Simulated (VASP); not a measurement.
# Mo (Im-3m) in VASP: notebook

Runs on Mo. Level: PBE. Tasks: single point.

Everything below comes from runs of VASP 6.6.1. Logs are shortened: lines on timing, memory, paths and dates and some standing lists are left out, and cuts for length are marked.

### 1 The cell of the first run

Symmetry: Im-3m, No. 229, cubic system. Conventional cell: a = 3.160 Å, b = 3.160 Å, c = 3.160 Å, α = 90.00°, β = 90.00°, γ = 90.00°. Mo (site symmetry m-3m) has 14 Mo at 2.74 to 3.16 Å within 3.6 Å.

### 2 Single point, PBE

File INCAR:

```
PREC = Accurate
ENCUT = 520
EDIFF = 1E-7
ISMEAR = -1
SIGMA = 0.03
LREAL = False
LASPH = True
NELM = 80
ALGO = Normal
ISIF = 2
LWAVE = False
LCHARG = True
GGA = PE
LELF = True
LVHAR = True
NBANDS = 13
```

File KPOINTS:

```
Automatic mesh
0
Gamma
  16 16 16
```

File POSCAR:

```
Mo
1.0
   -1.5800170242      1.5800170242      1.5800170242
    1.5800170242     -1.5800170242      1.5800170242
    1.5800170242      1.5800170242     -1.5800170242
Mo
1
Direct
    0.0000000000      0.0000000000      0.0000000000
```

Potentials or basis: VASP PAW PBE potentials, release 64 (Mo_sv).

Started as:

```sh
> cat potpaw_PBE.64/Mo_sv/POTCAR > POTCAR
> mpirun -np 1 vasp_std > vasp.out
```

OUTCAR:

```text
PREC = Accurate
   ENCUT = 520
   EDIFF = 1E-7
   ISMEAR = -1
   LREAL = False
   LASPH = True
   NELM = 80
   ISIF = 2
   GGA = PE

 ion  position               nearest neighbor table
   1  0.000  0.000  0.000-

  LATTYP: Found a body centered cubic cell.
 ALAT       =     3.1600340484

  Lattice vectors:

 A1 = (  -1.5800170242,   1.5800170242,   1.5800170242)
 A2 = (   1.5800170242,  -1.5800170242,   1.5800170242)
 A3 = (   1.5800170242,   1.5800170242,  -1.5800170242)

Analysis of symmetry for initial positions (statically):
=====================================================================
 Subroutine PRICEL returns:
 Original cell was already a primitive cell.

 Routine SETGRP: Setting up the symmetry group for a
 body centered cubic supercell.

 Subroutine GETGRP returns: Found 48 space group operations
 (whereof 48 operations were pure point group operations)
 out of a pool of 48 trial point group operations.

The static configuration has the point symmetry O_h .

Analysis of symmetry for dynamics (positions and initial velocities):
=====================================================================
 Subroutine PRICEL returns:
 Original cell was already a primitive cell.

 Routine SETGRP: Setting up the symmetry group for a
 body centered cubic supercell.

 Subroutine GETGRP returns: Found 48 space group operations
 (whereof 48 operations were pure point group operations)
 out of a pool of 48 trial point group operations.

The dynamic configuration has the point symmetry O_h .

 Subroutine INISYM returns: Found 48 space group operations
 (whereof 48 operations are pure point group operations),
 and found     1 'primitive' translations

----------------------------------------------------------------------------------------

                                     Primitive cell

  volume of cell :      15.7778

  direct lattice vectors                    reciprocal lattice vectors
    -1.580017024  1.580017024  1.580017024     0.000000000  0.316452286  0.316452286
     1.580017024 -1.580017024  1.580017024     0.316452286  0.000000000  0.316452286
     1.580017024  1.580017024 -1.580017024     0.316452286  0.316452286  0.000000000

  length of vectors
     2.736669763  2.736669763  2.736669763     0.447531115  0.447531115  0.447531115

  position of ions in fractional coordinates (direct lattice)
     0.000000000  0.000000000  0.000000000
[... 75 lines left out ...]
   NELM   =     80;   NELMIN=  2; NELMDL= -5     # of ELM steps
   EDIFF  = 0.1E-06   stopping-criterion for ELM
   LREAL  =      F    real-space projection
   EDIFFG = 0.1E-05   stopping-criterion for IOM
   NSW    =      0    number of steps for IOM
   IBRION =     -1    ionic relax: 0-MD 1-quasi-New 2-CG
   NFREE  =      0    steps in history (QN), initial steepest desc. (CG)
   ISIF   =      2    stress and relaxation
   ISYM   =      2    0-nonsym 1-usesym 2-fastsym
   POTIM  = 0.5000    time-step for ionic-motion
   TEBEG  =    0.0;   TEEND  =   0.0 temperature during run
   PSTRESS=    0.0 pullay stress
   NELECT =      14.0000    total number of electrons
   NUPDOWN=      -1.0000    fix difference up-down
   EMIN   =  10.00;   EMAX   =-10.00  energy-range for DOS
   EFERMI =   0.00;   METHOD = LEGACY
   ISMEAR =    -1;   SIGMA  =   0.03  broadening in eV -4-tet -1-fermi 0-gaus
   EFERMI_NEDOS =   21; number of points for ismear=-14 and -15
   IALGO  =     38    algorithm
   IMIX   =      4    mixing-type and parameters
     AMIX     =   0.40;   BMIX     =  1.00
     AMIX_MAG =   1.60;   BMIX_MAG =  1.00
  volume/ion in A,a.u.               =      15.78       106.47
  Fermi-wavevector in a.u.,A,eV,Ry     =   1.573146  2.972815 33.671547  2.474789
  Thomas-Fermi vector in A             =   2.674474
   LORBIT       =      0    0 simple, 1 ext, 2 COOP (PROOUT), +10 PAW based schemes
   GGA     = PE    functional components
   LHFCALC =     F    Hartree Fock is set to
   AEXX    =    0.0000 exact exchange contribution
   IVDW    =     0    specifies the selected vdW correction
   LEPSILON=     F    determine dielectric tensor
   LRPA    =     F    only Hartree local field effects (RPA)
 non-spin polarized calculation
  energy-cutoff  :      520.00
  volume of cell :       15.78
 maximum number of plane-waves:       438
   NGX = 11   NGY = 11   NGZ = 11

 number of electron      14.0000004 magnetization

 Free energy of the ion-electron system (eV)
  ---------------------------------------------------
  ext. energy  EPLUGINS =         0.00000000
  ---------------------------------------------------
  free energy    TOTEN  =       -10.94087167 eV

  energy without entropy =      -10.93973324  energy(sigma->0) =      -10.94030245

 E-fermi :  12.4468     XC(G=0): -13.3369

 val. band max:       12.4339793604   @ k =  -0.1875   0.1875   0.0625
 cond. band min:      12.4936489962   @ k =   0.1875   0.0000   0.0000
 fundamental gap:      0.0596696358
 Fermi energy:        12.4468320789

 k-point     1 :       0.0000    0.0000    0.0000
  band No.  band energies     occupation
      1     -48.8278      2.00000
      2     -22.1157      2.00000
      3     -22.1157      2.00000
      4     -22.1157      2.00000
      5       5.2394      2.00000
      6      11.1027      2.00000
      7      11.1027      2.00000
      8      11.1027      2.00000
      9      14.0935      0.00000
     10      14.0935      0.00000
     11      27.2618      0.00000
     12      27.2618      0.00000
     13      27.2618      0.00000
[... 354 lines left out ...]
  band No.  band energies     occupation
      1     -48.6027      2.00000
      2     -23.1824      2.00000
      3     -22.5573      2.00000
      4     -22.2333      2.00000
      5       8.3046      2.00000
      6       9.5666      2.00000
      7      10.6482      2.00000
      8      13.5298      0.00000
      9      14.8376      0.00000
     10      17.0160      0.00000
     11      25.5840      0.00000
     12      27.0466      0.00000
     13      29.9374      0.00000

 [... further k-points ...]
[... 5 lines left out ...]
  --------------------------------------------------------------------------------------
  -------------------------------------------------------------------------------------
  Total        0.0503704      0.0503704      0.0503704      0.0000000     -0.0000000      0.0000000
  in kB        5.1149447      5.1149447      5.1149447      0.0000000     -0.0000000      0.0000000
  external PRESSURE =       5.1149447 kB  Pullay stress =       0.0000000 kB

 VOLUME and BASIS-vectors are now :
 -----------------------------------------------------------------------------
  energy-cutoff  :      520.00
  volume of cell :       15.78
      direct lattice vectors                 reciprocal lattice vectors
    -1.580017024  1.580017024  1.580017024     0.000000000  0.316452286  0.316452286
     1.580017024 -1.580017024  1.580017024     0.316452286  0.000000000  0.316452286
     1.580017024  1.580017024 -1.580017024     0.316452286  0.316452286  0.000000000

 POSITION                                       TOTAL-FORCE (eV/Angst)
 -----------------------------------------------------------------------------------
      0.00000      0.00000      0.00000        -0.000000     -0.000000     -0.000000
 -----------------------------------------------------------------------------------
    total drift:                                0.000000     -0.000000      0.000000

  FREE ENERGIE OF THE ION-ELECTRON SYSTEM (eV)
  ---------------------------------------------------
  free  energy   TOTEN  =       -10.9408716682 eV

  energy  without entropy=      -10.9397332372  energy(sigma->0) =      -10.94030245
```

OSZICAR:

```text
N       E                     dE             d eps       ncg     rms          rms(c)
DAV:   1     0.921638108015E+02    0.92164E+02   -0.79849E+03  3831   0.110E+03
DAV:   2    -0.104698823153E+02   -0.10263E+03   -0.98740E+02  4345   0.310E+02
DAV:   3    -0.116047690239E+02   -0.11349E+01   -0.11323E+01  4253   0.327E+01
DAV:   4    -0.116073639134E+02   -0.25949E-02   -0.25948E-02  4200   0.189E+00
DAV:   5    -0.116073812688E+02   -0.17355E-04   -0.17356E-04  4285   0.137E-01    0.144E+01
DAV:   6    -0.110209697792E+02    0.58641E+00   -0.73077E-01  3875   0.105E+01    0.385E+00
DAV:   7    -0.109442924978E+02    0.76677E-01   -0.13920E-01  4195   0.436E+00    0.956E-01
DAV:   8    -0.109407959200E+02    0.34966E-02   -0.41569E-03  3910   0.818E-01    0.177E-01
DAV:   9    -0.109408635110E+02   -0.67591E-04   -0.10630E-04  4395   0.129E-01    0.748E-02
DAV:  10    -0.109408716600E+02   -0.81491E-05   -0.13666E-05  3915   0.439E-02    0.513E-03
DAV:  11    -0.109408718590E+02   -0.19892E-06   -0.12579E-07  3355   0.393E-03    0.108E-03
DAV:  12    -0.109408716600E+02    0.19897E-06   -0.14533E-08  2040   0.155E-03    0.930E-05
DAV:  13    -0.109408716682E+02   -0.82191E-08   -0.12446E-09  1990   0.428E-04
   1 F= -.10940872E+02 E0= -.10940302E+02  d E =-.113843E-02
```

Wall time 37 s (1 thread of Intel Xeon 8259CL, shared host); peak memory 0.14 GiB.

Results:

```
Free energy            : -10.9409 eV
Pressure               : 0.5 GPa
Band gap on the k mesh : zero (bands 7 and 8 overlap by 5.28 eV)
```

Levels at points of the mesh, in eV from the Fermi level:
```tsv
k point	band 4	band 5	band 6	band 7	band 8	band 9	band 10	band 11
(0.00, 0.00, 0.00)	-34.56	-7.21	-1.34	-1.34	-1.34	1.65	1.65	14.81
(0.50, 0.00, 0.00)	-34.57	-5.27	-3.36	1.59	1.67	2.29	4.68	11.50
(0.50, 0.50, 0.50)	-35.50	-5.37	-5.37	3.93	3.93	3.93	8.99	8.99
```

### 3 Single point, PBE

File INCAR:

```
SYSTEM = Mo
PREC     = Accurate       ! precision mode
ENCUT    = 520            ! plane-wave cutoff, eV
EDIFF    = 1E-6           ! SCF threshold, eV
ISMEAR   = -1             ! smearing method
SIGMA    = 0.03           ! smearing width, eV
LREAL    = .False.        ! projectors in reciprocal space
LASPH    = .True.         ! aspherical terms in the spheres
NELM     = 100            ! most SCF steps
ALGO     = Normal         ! electronic algorithm
ISIF     = 2              ! what is computed and relaxed
LWAVE    = .False.        ! write WAVECAR
LCHARG   = .True.         ! write CHGCAR
GGA      = PE             ! functional
LELF     = .True.         ! ELF
LVHAR    = .True.       
NBANDS   = 13             ! bands
```

File KPOINTS:

```
Automatic mesh
0
Gamma
  16 16 16
  0 0 0
```

POSCAR is that of step 2.

Potentials or basis: VASP PAW PBE potentials, release 64 (Mo_sv).

Started as:

```sh
> cat potpaw_PBE.64/Mo_sv/POTCAR > POTCAR
> mpirun -np 1 vasp_std > vasp.out
```

Wall time 37 s (1 thread of Intel Xeon 8259CL, shared host); peak memory 0.14 GiB.

It converged, with:

```
Free energy            : -10.9409 eV
Pressure               : 0.5 GPa
Band gap on the k mesh : zero (bands 7 and 8 overlap by 5.28 eV)
```

Levels at points of the mesh, in eV from the Fermi level:
| k point | band 4 | band 5 | band 6 | band 7 | band 8 | band 9 | band 10 | band 11 |
| --- | --- | --- | --- | --- | --- | --- | --- | --- |
| (0.00, 0.00, 0.00) | -34.56 | -7.21 | -1.34 | -1.34 | -1.34 | 1.65 | 1.65 | 14.81 |
| (0.50, 0.00, 0.00) | -34.57 | -5.27 | -3.36 | 1.59 | 1.67 | 2.29 | 4.68 | 11.50 |
| (0.50, 0.50, 0.50) | -35.50 | -5.37 | -5.37 | 3.93 | 3.93 | 3.93 | 8.99 | 8.99 |
